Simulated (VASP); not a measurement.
# MnFe2N2 (P-3m1) in VASP: a series of runs, part 2 of 3

VASP 6.6.1.

### Step 3. Single point, PBE

This run uses another cell than the first one, of 9.13 Å³/atom.

INCAR reads:

```
  PREC = Accurate
  ENCUT = 520
  EDIFF = 1E-6
  ISMEAR = 0
  SIGMA = 0.1
  LREAL = F
  LASPH = T
  NELM = 80
  ALGO = Normal
  ISIF = 2
  LWAVE = F
  LCHARG = F
  GGA = PE
  NBANDS = 28
```

KPOINTS reads:

```
regular mesh
0
Gamma
  12 12 6
```

POSCAR reads:

```
MnFe2N2
1.0
    2.8941413859      0.0000000000      0.0000000000
   -1.4470706929      2.5063999623      0.0000000000
    0.0000000000      0.0000000000      6.2943681112
Mn Fe N
1 2 2
Direct
    0.0000000000      0.0000000000      0.5000000000
    0.6666666667      0.3333333333      0.1671980000
    0.3333333333      0.6666666667      0.8328020000
    0.6666666667      0.3333333333      0.7068130000
    0.3333333333      0.6666666667      0.2931870000
```

Potentials or basis: VASP PAW PBE potentials, release 64 (Mn_pv, Fe, N).

Launch:

```console
> cat potpaw_PBE.64/Mn_pv/POTCAR potpaw_PBE.64/Fe/POTCAR potpaw_PBE.64/N/POTCAR > POTCAR
> mpirun -np 1 vasp_std > vasp.out
```

OUTCAR:

```text
PREC = Accurate
   ENCUT = 520
   EDIFF = 1E-6
   ISMEAR = 0
   LREAL = F
   LASPH = T
   NELM = 80
   ISIF = 2
   GGA = PE

 ion  position               nearest neighbor table
   1  0.000  0.000  0.500-   4 2.12   5 2.12   5 2.12   4 2.12   4 2.12   5 2.12   2 2.68   3 2.68
                             3 2.68   2 2.68   3 2.68   2 2.68
   2  0.667  0.333  0.167-   5 1.85   5 1.85   5 1.85   1 2.68   1 2.68   1 2.68   3 2.69   3 2.69
                             3 2.69
   3  0.333  0.667  0.833-   4 1.85   4 1.85   4 1.85   1 2.68   1 2.68   1 2.68   2 2.69   2 2.69
                             2 2.69
   4  0.667  0.333  0.707-   3 1.85   3 1.85   3 1.85   1 2.12   1 2.12   1 2.12
   5  0.333  0.667  0.293-   2 1.85   2 1.85   2 1.85   1 2.12   1 2.12   1 2.12

  LATTYP: Found a hexagonal cell.
 ALAT       =     2.8941413859
 C/A-ratio  =     2.1748654512

  Lattice vectors:

 A1 = (   2.8941413859,   0.0000000000,   0.0000000000)
 A2 = (  -1.4470706929,   2.5063999623,   0.0000000000)
 A3 = (   0.0000000000,   0.0000000000,   6.2943681112)

Analysis of symmetry for initial positions (statically):
=====================================================================
 Subroutine PRICEL returns:
 Original cell was already a primitive cell.

 Routine SETGRP: Setting up the symmetry group for a
 hexagonal supercell.

 Subroutine GETGRP returns: Found 12 space group operations
 (whereof 12 operations were pure point group operations)
 out of a pool of 24 trial point group operations.

The static configuration has the point symmetry D_3d.

Analysis of symmetry for dynamics (positions and initial velocities):
=====================================================================
 Subroutine PRICEL returns:
 Original cell was already a primitive cell.

 Routine SETGRP: Setting up the symmetry group for a
 hexagonal supercell.

 Subroutine GETGRP returns: Found 12 space group operations
 (whereof 12 operations were pure point group operations)
 out of a pool of 24 trial point group operations.

The dynamic configuration has the point symmetry D_3d.

 Subroutine INISYM returns: Found 12 space group operations
 (whereof 12 operations are pure point group operations),
 and found     1 'primitive' translations

----------------------------------------------------------------------------------------

                                     Primitive cell

  volume of cell :      45.6586

  direct lattice vectors                    reciprocal lattice vectors
     2.894141386  0.000000000  0.000000000     0.345525621  0.199489310  0.000000000
    -1.447070693  2.506399962  0.000000000     0.000000000  0.398978621  0.000000000
     0.000000000  0.000000000  6.294368111     0.000000000  0.000000000  0.158872183

  length of vectors
     2.894141386  2.894141386  6.294368111     0.398978621  0.398978621  0.158872183

  position of ions in fractional coordinates (direct lattice)
     0.000000000  0.000000000  0.500000000
     0.666666667  0.333333333  0.167198000
     0.333333333  0.666666667  0.832802000
     0.666666667  0.333333333  0.706813000
     0.333333333  0.666666667  0.293187000

  ion indices of the primitive-cell ions
   primitive index   ion index
                 1           1
                 2           2
                 3           3
                 4           4
                 5           5
[... 21 lines left out ...]

 Subroutine IBZKPT returns following result:
 ===========================================

 Found    100 irreducible k-points:

 Following reciprocal coordinates:
            Coordinates               Weight
  0.000000  0.000000  0.000000      1.000000
  0.083333 -0.000000  0.000000      6.000000
  0.166667  0.000000  0.000000      6.000000
  0.250000  0.000000  0.000000      6.000000
  0.333333 -0.000000  0.000000      6.000000
  0.416667 -0.000000  0.000000      6.000000
[... 16 lines left out ...]
  0.166667  0.000000  0.166667      6.000000
  0.000000  0.166667  0.166667      6.000000
 [... further k-points ...]
   k-points           NKPTS =    100   k-points in BZ     NKDIM =    100   number of bands    NBANDS=     28
   number of dos      NEDOS =    301   number of ions     NIONS =      5
   total plane-waves  NPLWV =  27648
   dimension x,y,z NGX =    24 NGY =   24 NGZ =   48
   dimension x,y,z NGXF=    48 NGYF=   48 NGZF=   96
   ions per type =               1   2   2
   NGX,Y,Z   is equivalent  to a cutoff of  13.79, 13.79, 12.68 a.u.
   NGXF,Y,Z  is equivalent  to a cutoff of  27.57, 27.57, 25.36 a.u.
 SYSTEM =  unknown system
   PREC   = accura    normal or accurate (medium, high low for compatibility)
   ISTART =      0    job   : 0-new  1-cont  2-samecut
   ICHARG =      2    charge: 1-file 2-atom 10-const
   ISPIN  =      1    spin polarized calculation?
   LNONCOLLINEAR =      F non collinear calculations
   LSORBIT =      F    spin-orbit coupling
   LASPH  =      T    aspherical Exc in radial PAW
   ENCUT  =  520.0 eV  38.22 Ry    6.18 a.u.   5.38  5.38 11.70*2*pi/ulx,y,z
   NELM   =     80;   NELMIN=  2; NELMDL= -5     # of ELM steps
   EDIFF  = 0.1E-05   stopping-criterion for ELM
   LREAL  =      F    real-space projection
   EDIFFG = 0.1E-04   stopping-criterion for IOM
   NSW    =      0    number of steps for IOM
   IBRION =     -1    ionic relax: 0-MD 1-quasi-New 2-CG
   NFREE  =      0    steps in history (QN), initial steepest desc. (CG)
   ISIF   =      2    stress and relaxation
   ISYM   =      2    0-nonsym 1-usesym 2-fastsym
   POTIM  = 0.5000    time-step for ionic-motion
   TEBEG  =    0.0;   TEEND  =   0.0 temperature during run
   PSTRESS=    0.0 pullay stress
   NELECT =      39.0000    total number of electrons
   NUPDOWN=      -1.0000    fix difference up-down
   EMIN   =  10.00;   EMAX   =-10.00  energy-range for DOS
   EFERMI =   0.00;   METHOD = LEGACY
   ISMEAR =     0;   SIGMA  =   0.10  broadening in eV -4-tet -1-fermi 0-gaus
   EFERMI_NEDOS =   21; number of points for ismear=-14 and -15
   IALGO  =     38    algorithm
   IMIX   =      4    mixing-type and parameters
     AMIX     =   0.40;   BMIX     =  1.00
     AMIX_MAG =   1.60;   BMIX_MAG =  1.00
  volume/ion in A,a.u.               =       9.13        61.62
  Fermi-wavevector in a.u.,A,eV,Ry     =   1.553301  2.935313 32.827374  2.412744
  Thomas-Fermi vector in A             =   2.657552
   LORBIT       =      0    0 simple, 1 ext, 2 COOP (PROOUT), +10 PAW based schemes
   GGA     = PE    functional components
   LHFCALC =     F    Hartree Fock is set to
   AEXX    =    0.0000 exact exchange contribution
   IVDW    =     0    specifies the selected vdW correction
   LEPSILON=     F    determine dielectric tensor
   LRPA    =     F    only Hartree local field effects (RPA)
 non-spin polarized calculation
 Gauss-broadening in eV      SIGMA  =   0.10
  energy-cutoff  :      520.00
  volume of cell :       45.66
 maximum number of plane-waves:      1259
 NGX is ok and might be reduce to    24
   NGX = 11   NGY = 11   NGZ = 23

 number of electron      39.0000007 magnetization

 Free energy of the ion-electron system (eV)
  ---------------------------------------------------
  ext. energy  EPLUGINS =         0.00000000
  ---------------------------------------------------
  free energy    TOTEN  =       -41.51157601 eV

  energy without entropy =      -41.47418652  energy(sigma->0) =      -41.49288127

 E-fermi :   8.3038     XC(G=0): -13.2713

 val. band max:        8.3031812454   @ k =   0.4167   0.1667   0.1667
 cond. band min:       8.3066160460   @ k =   0.0000   0.0833   0.3333
 fundamental gap:      0.0034348007
 Fermi energy:         8.3037683322

 k-point     1 :       0.0000    0.0000    0.0000
  band No.  band energies     occupation
      1     -40.2325      2.00000
      2     -40.0833      2.00000
      3     -40.0833      2.00000
      4      -9.6578      2.00000
      5      -8.6028      2.00000
      6      -0.4650      2.00000
[... 733 lines left out ...]
     27      11.4653      0.00000
     28      15.4869      0.00000

 [... further k-points ...]
[... 5 lines left out ...]
  --------------------------------------------------------------------------------------
  -------------------------------------------------------------------------------------
  Total       -1.1699912     -1.1699912     -3.6746764     -0.0000000      0.0000000      0.0000000
  in kB      -41.0554610    -41.0554610   -128.9458656     -0.0000000      0.0000000      0.0000000
  external PRESSURE =     -70.3522626 kB  Pullay stress =       0.0000000 kB

 VOLUME and BASIS-vectors are now :
 -----------------------------------------------------------------------------
  energy-cutoff  :      520.00
  volume of cell :       45.66
      direct lattice vectors                 reciprocal lattice vectors
     2.894141386  0.000000000  0.000000000     0.345525621  0.199489310  0.000000000
    -1.447070693  2.506399962  0.000000000     0.000000000  0.398978621  0.000000000
     0.000000000  0.000000000  6.294368111     0.000000000  0.000000000  0.158872183

 POSITION                                       TOTAL-FORCE (eV/Angst)
 -----------------------------------------------------------------------------------
      0.00000      0.00000      3.14718        -0.000000      0.000000     -0.000000
      1.44707      0.83547      1.05241        -0.000000      0.000000      0.224063
     -0.00000      1.67093      5.24196         0.000000     -0.000000     -0.224063
      1.44707      0.83547      4.44894         0.000000      0.000000     -0.483085
     -0.00000      1.67093      1.84543        -0.000000     -0.000000      0.483085
 -----------------------------------------------------------------------------------
    total drift:                                0.000000     -0.000000      0.000000

  FREE ENERGIE OF THE ION-ELECTRON SYSTEM (eV)
  ---------------------------------------------------
  free  energy   TOTEN  =       -41.5115760076 eV

  energy  without entropy=      -41.4741865232  energy(sigma->0) =      -41.49288127
```

stdout:

```text
POSCAR found type information on POSCAR MnFeN
 POSCAR found :  3 types and       5 ions
 scaLAPACK will be used
 LDA part: xc-table for (Slater+PW92), standard interpolation
 POSCAR, INCAR and KPOINTS ok, starting setup
 FFT: planning ... GRIDC
 FFT: planning ... GRID_SOFT
 FFT: planning ... GRID
 WAVECAR not read
 entering main loop
```

Wall time 3.8 min (1 thread of AMD EPYC 7R13, shared host); peak memory 0.23 GiB.

What came out:

```
Free energy            : -41.5116 eV
Pressure               : -7.0 GPa
Largest force          : 0.483 eV/Å
Band gap on the k mesh : zero (an odd number of electrons rules out a gap without spin polarisation)
```

Forces on the atoms (eV/Å):
```
Mn   0.000  0.000  0.000
Fe   0.000  0.000  0.224
Fe   0.000  0.000 -0.224
N    0.000  0.000 -0.483
N    0.000  0.000  0.483
```

Stress tensor (GPa, compression positive):
```
 -4.11   0.00   0.00
  0.00  -4.11   0.00
  0.00   0.00 -12.89
```

Caveat: the stress differs along the axes, from -13 to -4 GPa; the run has no spin polarisation.

### Step 4. Single point, PBE, collinear spin, ferromagnetic start

This run uses another cell than the first one, of 9.13 Å³/atom.

INCAR reads:

```
SYSTEM = MnFe2N2
PREC     = Accurate       ! precision mode
ENCUT    = 520            ! plane-wave cutoff, eV
EDIFF    = 1E-7           ! SCF threshold, eV
ISMEAR   = 0              ! smearing method
SIGMA    = 0.1            ! smearing width, eV
LREAL    = .False.        ! projectors in reciprocal space
LASPH    = .True.         ! aspherical terms in the spheres
NELM     = 150            ! most SCF steps
ALGO     = Normal         ! electronic algorithm
ISIF     = 2              ! what is computed and relaxed
LWAVE    = .False.        ! write WAVECAR
LCHARG   = .False.        ! write CHGCAR
ISPIN    = 2              ! spin polarisation
MAGMOM   = 4 0 0 0 0      ! initial moments
LORBIT   = 11             ! projections on sites
LMAXMIX  = 4              ! l up to which the mixer works
GGA      = PE             ! functional
NBANDS   = 32             ! bands
```

KPOINTS reads:

```
Automatic mesh
0
Gamma
  6 6 4
  0 0 0
```

POSCAR reads:

```
MnFe2N2
1.0
    2.8941413859      0.0000000000      0.0000000000
   -1.4470706929      2.5063999623      0.0000000000
    0.0000000000      0.0000000000      6.2943681112
Mn Fe N
1 2 2
Direct
    0.0000000000      0.0000000000      0.5000000000
    0.6666666700      0.3333333300      0.1671980000
    0.3333333300      0.6666666700      0.8328020000
    0.6666666700      0.3333333300      0.7068130000
    0.3333333300      0.6666666700      0.2931870000
```

Launch:

```console
> cat potpaw_PBE.64/Mn_pv/POTCAR potpaw_PBE.64/Fe/POTCAR potpaw_PBE.64/N/POTCAR > POTCAR
> mpirun -np 1 vasp_std > vasp.out
```

Run time: 2.3 min. Hardware: 1 thread of AMD EPYC 7R13, shared host; peak memory 0.19 GiB.

The run converged. Its results:

- Free energy: -42.0471 eV
- Pressure: -0.2 GPa
- Largest force: 0.111 eV/Å
- Net moment: 2.65 μB per cell
- Site moments: Mn +2.55; Fe +0.08; N -0.03 μB
- Valence electrons inside the program's atomic spheres: Mn 11.74; Fe 7.62; N 3.71

Forces in eV/Å, atoms in the order of the input:
```
Mn   0.000  0.000  0.000
Fe   0.000  0.000 -0.014
Fe   0.000  0.000  0.014
N    0.000  0.000 -0.111
N    0.000  0.000  0.111
```

Stress tensor (GPa, compression positive):
```
 0.64  0.00  0.00
 0.00  0.64  0.00
 0.00  0.00 -1.98
```

Levels at points of the mesh, in eV from the Fermi level:
Spin up:
```
           k point  band 19  band 20  band 21  band 22  band 23  band 24
(0.00, 0.00, 0.00)    -1.12    -0.80    -0.80     0.89     1.50     2.17
(0.50, 0.00, 0.00)    -0.22    -0.13    -0.12    -0.09     0.05     0.67
(0.00, 0.00, 0.50)    -1.64    -0.39    -0.39     0.90     2.16     2.48
(0.50, 0.00, 0.50)    -0.52    -0.40    -0.20     0.06     0.28     1.29
```
Spin down:
| k point | band 16 | band 17 | band 18 | band 19 | band 20 | band 21 |
| --- | --- | --- | --- | --- | --- | --- |
| (0.00, 0.00, 0.00) | -0.58 | -0.58 | -0.42 | -0.42 | 0.56 | 0.56 |
| (0.50, 0.00, 0.00) | -0.49 | -0.24 | 0.00 | 0.07 | 0.49 | 0.72 |
| (0.00, 0.00, 0.50) | -1.27 | -0.99 | -0.56 | -0.56 | 0.82 | 0.82 |
| (0.50, 0.00, 0.50) | -0.61 | -0.25 | -0.24 | -0.12 | 0.01 | 1.10 |

Caveat: the k points lie up to 0.42 Å⁻¹ apart; the run started ferromagnetic, and an antiferromagnetic order may lie lower in energy.

### Step 5. Relaxation of cell and atoms, PBE

This run uses another cell than the first one, of 9.13 Å³/atom.

INCAR reads:

```
SYSTEM = MnFe2N2
PREC = Accurate
ENCUT = 600
EDIFF = 1E-6
ISMEAR = 0
SIGMA = 0.1
LREAL = .FALSE.
LASPH = .TRUE.
NELM = 60
ALGO = Normal
ISIF = 3
LWAVE = .FALSE.
LCHARG = .FALSE.
GGA = PE
IBRION = 2
NSW = 80
EDIFFG = -0.01
```

KPOINTS reads:

```
Automatic mesh
0
G
  12 12 6
  0 0 0
```

POSCAR reads:

```
MnFe2N2
1.0
    2.8941413859      0.0000000000      0.0000000000
   -1.4470706929      2.5063999623      0.0000000000
    0.0000000000      0.0000000000      6.2943681112
Mn Fe N
1 2 2
Direct
    0.0000000000      0.0000000000      0.5000000000
    0.6666666667      0.3333333333      0.1671980000
    0.3333333333      0.6666666667      0.8328020000
    0.6666666667      0.3333333333      0.7068130000
    0.3333333333      0.6666666667      0.2931870000
```

Launch:

```console
> cat potpaw_PBE.64/Mn_pv/POTCAR potpaw_PBE.64/Fe/POTCAR potpaw_PBE.64/N/POTCAR > POTCAR
> mpirun -np 1 vasp_std > vasp.out
```

Wall time 20 min (1 thread of AMD EPYC 7R13, shared host); peak memory 0.26 GiB.

It converged, with:

| Property | Result |
| --- | --- |
| Free energy | -41.6157 eV |
| Relaxed volume | 8.83 Å³/atom |
| Relaxed cell | a = 2.906 Å, b = 2.906 Å, c = 6.035 Å, α = 90.00°, β = 90.00°, γ = 120.00° |
| Space group after relaxing (to 0.1 Å) | P-3m1 (No. 164) |
| Energy gained by relaxing | 20.3 meV/atom |
| Ionic steps | 10 |
| Pressure after relaxing | 0.0 GPa |
| Largest force after relaxing | 0.009 eV/Å |
| Band gap on the k mesh | zero (an odd number of electrons rules out a gap without spin polarisation) |

Forces in eV/Å, atoms in the order of the input:
```
Mn   0.000  0.000  0.000
Fe   0.000  0.000  0.001
Fe   0.000  0.000 -0.001
N    0.000  0.000 -0.009
N    0.000  0.000  0.009
```

Stress tensor (GPa, compression positive):
```
 0.08  0.00  0.00
 0.00  0.08  0.00
 0.00  0.00 -0.11
```

Step by step:
```csv
step,energy change (eV),largest force (eV/Å),pressure (GPa),volume (Å³)
1,0.0000,0.4826,-7.22,45.66
2,-0.0419,0.4722,10.15,42.99
3,-0.0628,0.4911,3.28,43.93
4,-0.1003,0.0886,0.76,43.94
5,-0.1003,0.0876,0.72,43.94
6,-0.1011,0.0802,-0.43,44.17
7,-0.1011,0.0799,-0.52,44.18
8,-0.1015,0.0249,-0.01,44.17
9,-0.1016,0.0213,-0.07,44.17
10,-0.1016,0.0088,0.02,44.15
```

Final structure:
```
CELL_PARAMETERS angstrom
2.90644 0.00000 0.00000
-1.45322 2.51705 0.00000
0.00000 0.00000 6.03534
ATOMIC_POSITIONS crystal
Mn 0.00000 0.00000 0.50000
Fe 0.66667 0.33333 0.16909
Fe 0.33333 0.66667 0.83091
N 0.66667 0.33333 0.69963
N 0.33333 0.66667 0.30037
```

Levels at points of the mesh, in eV from the Fermi level:
| k point | band 16 | band 17 | band 18 | band 19 | band 20 | band 21 | band 22 | band 23 |
| --- | --- | --- | --- | --- | --- | --- | --- | --- |
| (0.00, 0.00, 0.00) | -0.99 | -0.99 | -0.83 | -0.83 | -0.41 | -0.41 | 0.60 | 1.58 |
| (0.50, 0.00, 0.00) | -0.94 | -0.55 | -0.31 | -0.18 | -0.04 | 0.13 | 0.41 | 0.42 |
| (0.00, 0.00, 0.50) | -1.80 | -1.61 | -1.21 | -1.21 | 0.14 | 0.14 | 1.05 | 1.97 |
| (0.50, 0.00, 0.50) | -0.77 | -0.60 | -0.53 | -0.39 | -0.39 | -0.01 | 0.30 | 0.98 |

Caveat: the run has no spin polarisation.

[end of part 2 of 3]
